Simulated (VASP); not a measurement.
# YAlSe3 (P4/mmm) in VASP: a series of runs

The runs below take YAlSe3 through single point, relaxation of cell and atoms, with PBE.

Program: VASP 6.6.1. These are calculated values, not measurements. Logs are shortened: lines on timing, memory, paths and dates and some standing lists are left out, and cuts for length are marked.

### 1 The cell of the first run

It takes space group P4/mmm (No. 123, tetragonal). Conventional cell: a = 3.729 Å, b = 3.729 Å, c = 10.058 Å, α = 90.00°, β = 90.00°, γ = 90.00°. Within 3.4 Å of Y (site symmetry 4/mmm) lie 2 Se at 2.58 Å. Al (site symmetry 4/mmm) has 6 Se at 2.45 to 2.64 Å within 3.2 Å. Se (site symmetry 4mm) has 1 Al at 2.45 Å and 1 Y at 2.58 Å within 3.2 Å. Within 3.8 Å of Se (site symmetry 4/mmm) lie 4 Al at 2.64 Å and 12 Se at 3.60 to 3.73 Å.

The cell was generated, and may not be a known phase.

### 2 Single point, PBE

The input, INCAR:

```
SYSTEM = YAlSe3
PREC     = Accurate       ! precision mode
ENCUT    = 500            ! plane-wave cutoff, eV
EDIFF    = 1E-6           ! SCF threshold, eV
ISMEAR   = 0              ! smearing method
SIGMA    = 0.1            ! smearing width, eV
LREAL    = .False.        ! projectors in reciprocal space
LASPH    = .True.         ! aspherical terms in the spheres
NELM     = 120            ! most SCF steps
ALGO     = Normal         ! electronic algorithm
ISIF     = 2              ! what is computed and relaxed
LWAVE    = .False.        ! write WAVECAR
LCHARG   = .True.         ! write CHGCAR
GGA      = PE             ! functional
LELF     = .True.         ! ELF
LVHAR    = .True.       
NBANDS   = 24             ! bands
GGA_COMPAT= .False.
```

The input, KPOINTS:

```
Automatic mesh
0
Gamma
  10 10 4
  0 0 0
```

The input, POSCAR:

```
YAlSe3
1.0
    3.7285439412      0.0000000000      0.0000000000
    0.0000000000      3.7285439412      0.0000000000
    0.0000000000      0.0000000000     10.0583737569
Y Al Se
1 1 3
Direct
    0.5000000000      0.5000000000      0.0000000000
    0.5000000000      0.5000000000      0.5000000000
    0.5000000000      0.5000000000      0.2565881815
    0.5000000000      0.5000000000      0.7434118185
    0.0000000000      0.0000000000      0.5000000000
```

Potentials or basis: VASP PAW PBE potentials, release 64 (Y_sv, Al, Se).

Run with:

```bash
cat potpaw_PBE.64/Y_sv/POTCAR potpaw_PBE.64/Al/POTCAR potpaw_PBE.64/Se/POTCAR > POTCAR
mpirun -np 1 vasp_std > vasp.out
```

OUTCAR:

```text
SYSTEM = YAlSe3
   PREC = Accurate
   ENCUT = 500
   EDIFF = 1E-6
   ISMEAR = 0
   LREAL = .False.
   LASPH = .True.
   NELM = 120
   ISIF = 2
   GGA = PE

 ion  position               nearest neighbor table
   1  0.500  0.500  0.000-   3 2.58   4 2.58
   2  0.500  0.500  0.500-   3 2.45   4 2.45   5 2.64   5 2.64   5 2.64   5 2.64
   3  0.500  0.500  0.257-   2 2.45   1 2.58
   4  0.500  0.500  0.743-   2 2.45   1 2.58
   5  0.000  0.000  0.500-   2 2.64   2 2.64   2 2.64   2 2.64

  LATTYP: Found a simple tetragonal cell.
 ALAT       =     3.7285439412
 C/A-ratio  =     2.6976680215

  Lattice vectors:

 A1 = (   3.7285439412,   0.0000000000,   0.0000000000)
 A2 = (   0.0000000000,   3.7285439412,   0.0000000000)
 A3 = (   0.0000000000,   0.0000000000,  10.0583737569)

Analysis of symmetry for initial positions (statically):
=====================================================================
 Subroutine PRICEL returns:
 Original cell was already a primitive cell.

 Routine SETGRP: Setting up the symmetry group for a
 simple tetragonal supercell.

 Subroutine GETGRP returns: Found 16 space group operations
 (whereof 16 operations were pure point group operations)
 out of a pool of 16 trial point group operations.

The static configuration has the point symmetry D_4h.

Analysis of symmetry for dynamics (positions and initial velocities):
=====================================================================
 Subroutine PRICEL returns:
 Original cell was already a primitive cell.

 Routine SETGRP: Setting up the symmetry group for a
 simple tetragonal supercell.

 Subroutine GETGRP returns: Found 16 space group operations
 (whereof 16 operations were pure point group operations)
 out of a pool of 16 trial point group operations.

The dynamic configuration has the point symmetry D_4h.

 Subroutine INISYM returns: Found 16 space group operations
 (whereof 16 operations are pure point group operations),
 and found     1 'primitive' translations

----------------------------------------------------------------------------------------

                                     Primitive cell

  volume of cell :     139.8319

  direct lattice vectors                    reciprocal lattice vectors
     3.728543941  0.000000000  0.000000000     0.268201211  0.000000000  0.000000000
     0.000000000  3.728543941  0.000000000     0.000000000  0.268201211  0.000000000
[... 93 lines left out ...]
   EDIFFG = 0.1E-04   stopping-criterion for IOM
   NSW    =      0    number of steps for IOM
   IBRION =     -1    ionic relax: 0-MD 1-quasi-New 2-CG
   NFREE  =      0    steps in history (QN), initial steepest desc. (CG)
   ISIF   =      2    stress and relaxation
   ISYM   =      2    0-nonsym 1-usesym 2-fastsym
   POTIM  = 0.5000    time-step for ionic-motion
   TEBEG  =    0.0;   TEEND  =   0.0 temperature during run
   PSTRESS=    0.0 pullay stress
   NELECT =      32.0000    total number of electrons
   NUPDOWN=      -1.0000    fix difference up-down
   EMIN   =  10.00;   EMAX   =-10.00  energy-range for DOS
   EFERMI =   0.00;   METHOD = LEGACY
   ISMEAR =     0;   SIGMA  =   0.10  broadening in eV -4-tet -1-fermi 0-gaus
   EFERMI_NEDOS =   21; number of points for ismear=-14 and -15
   IALGO  =     38    algorithm
   IMIX   =      4    mixing-type and parameters
     AMIX     =   0.40;   BMIX     =  1.00
     AMIX_MAG =   1.60;   BMIX_MAG =  1.00
  volume/ion in A,a.u.               =      27.97       188.73
  Fermi-wavevector in a.u.,A,eV,Ry     =   1.001358  1.892292 13.642806  1.002718
  Thomas-Fermi vector in A             =   2.133775
   LORBIT       =      0    0 simple, 1 ext, 2 COOP (PROOUT), +10 PAW based schemes
   GGA     = PE    functional components
   LHFCALC =     F    Hartree Fock is set to
   AEXX    =    0.0000 exact exchange contribution
   IVDW    =     0    specifies the selected vdW correction
   LEPSILON=     F    determine dielectric tensor
   LRPA    =     F    only Hartree local field effects (RPA)
 non-spin polarized calculation
 Gauss-broadening in eV      SIGMA  =   0.10
  energy-cutoff  :      500.00
  volume of cell :      139.83
 maximum number of plane-waves:      3584
 NGX is ok and might be reduce to    28

 number of electron      31.9999997 magnetization

 Free energy of the ion-electron system (eV)
  ---------------------------------------------------
  ext. energy  EPLUGINS =         0.00000000
  ---------------------------------------------------
  free energy    TOTEN  =       -22.13486985 eV

  energy without entropy =      -22.11880303  energy(sigma->0) =      -22.12683644

 E-fermi :   2.5792     XC(G=0):  -8.8469

 val. band max:        2.5700055893   @ k =   0.5000   0.0000   0.0000
 cond. band min:       2.5793993324   @ k =   0.1000   0.1000   0.0000
 fundamental gap:      0.0093937431
 Fermi energy:         2.5792252542

 k-point     1 :       0.0000    0.0000    0.0000
  band No.  band energies     occupation
      1     -40.3719      2.00000
      2     -20.3529      2.00000
      3     -20.3529      2.00000
      4     -20.3480      2.00000
      5     -11.1952      2.00000
      6      -9.6624      2.00000
[... 637 lines left out ...]
     23       7.7305      0.00000
     24       8.0988      0.00000

 [... further k-points ...]

------------------------ aborting loop because EDIFF is reached ----------------------------------------

  FORCE on cell =-STRESS in cart. coord.  units (eV):
  Direction    XX          YY          ZZ          XY          YZ          ZX
  --------------------------------------------------------------------------------------
  -------------------------------------------------------------------------------------
  Total        0.0044473      0.0044473      0.0736081      0.0000000     -0.0000000      0.0000000
  in kB        0.0509571      0.0509571      0.8433923      0.0000000     -0.0000000      0.0000000
  external PRESSURE =       0.3151022 kB  Pullay stress =       0.0000000 kB

 VOLUME and BASIS-vectors are now :
 -----------------------------------------------------------------------------
  energy-cutoff  :      500.00
  volume of cell :      139.83
      direct lattice vectors                 reciprocal lattice vectors
     3.728543941  0.000000000  0.000000000     0.268201211  0.000000000  0.000000000
     0.000000000  3.728543941  0.000000000     0.000000000  0.268201211  0.000000000
     0.000000000  0.000000000 10.058373757     0.000000000  0.000000000  0.099419650

 POSITION                                       TOTAL-FORCE (eV/Angst)
 -----------------------------------------------------------------------------------
      1.86427      1.86427      0.00000         0.000000      0.000000      0.000000
      1.86427      1.86427      5.02919         0.000000      0.000000      0.000000
      1.86427      1.86427      2.58086         0.000000      0.000000     -0.003290
      1.86427      1.86427      7.47751         0.000000     -0.000000      0.003290
      0.00000      0.00000      5.02919         0.000000      0.000000      0.000000
 -----------------------------------------------------------------------------------
    total drift:                                0.000000      0.000000     -0.000000

  FREE ENERGIE OF THE ION-ELECTRON SYSTEM (eV)
  ---------------------------------------------------
  free  energy   TOTEN  =       -22.1348698468 eV

  energy  without entropy=      -22.1188030333  energy(sigma->0) =      -22.12683644
```

stdout:

```text
POSCAR found type information on POSCAR Y AlSe
 POSCAR found :  3 types and       5 ions
 scaLAPACK will be used
 LDA part: xc-table for (Slater+PW92), standard interpolation
 POSCAR, INCAR and KPOINTS ok, starting setup
 FFT: planning ... GRIDC
 FFT: planning ... GRID_SOFT
 FFT: planning ... GRID
 WAVECAR not read
 entering main loop
```

Wall time 6.3 min (1 thread of Oxide Virtual Turin-like, shared host); peak memory 0.36 GiB.

Results:

| Property | Result |
| --- | --- |
| Free energy | -22.1349 eV |
| Pressure | 0.0 GPa |
| Largest force | 0.003 eV/Å |
| Band gap on the k mesh | zero (bands 16 and 17 overlap by 0.52 eV) |

Forces in eV/Å, atoms in the order of the input:
```
Y    0.000  0.000  0.000
Al   0.000  0.000  0.000
Se   0.000  0.000 -0.003
Se   0.000  0.000  0.003
Se   0.000  0.000  0.000
```

Levels at points of the mesh, in eV from the Fermi level:
```
           k point  band 12  band 13  band 14  band 15  band 16  band 17  band 18  band 19  band 20  band 21
(0.00, 0.00, 0.00)    -1.72    -0.50    -0.50    -0.39     0.33     0.33     0.35     0.78     3.71     3.71
(0.50, 0.00, 0.00)    -2.35    -1.33    -0.82    -0.17    -0.02    -0.01     1.69     2.53     2.55     3.36
(0.50, 0.50, 0.00)    -2.53    -2.34    -1.56    -1.56    -1.03    -0.18     0.46     2.08     2.08     4.41
(0.00, 0.00, 0.50)    -1.85    -0.57    -0.13    -0.13    -0.10    -0.10     0.35     1.57     3.79     3.89
(0.50, 0.00, 0.50)    -1.33    -1.28    -0.53    -0.33    -0.04     0.22     1.66     2.19     2.53     3.16
(0.50, 0.50, 0.50)    -2.24    -2.24    -1.96    -1.96    -1.05    -0.15     1.68     2.62     2.62     3.85
```

[end of part 1 of 2]

The gap in the log of VASP goes by the Fermi energy; the results here count the filled bands.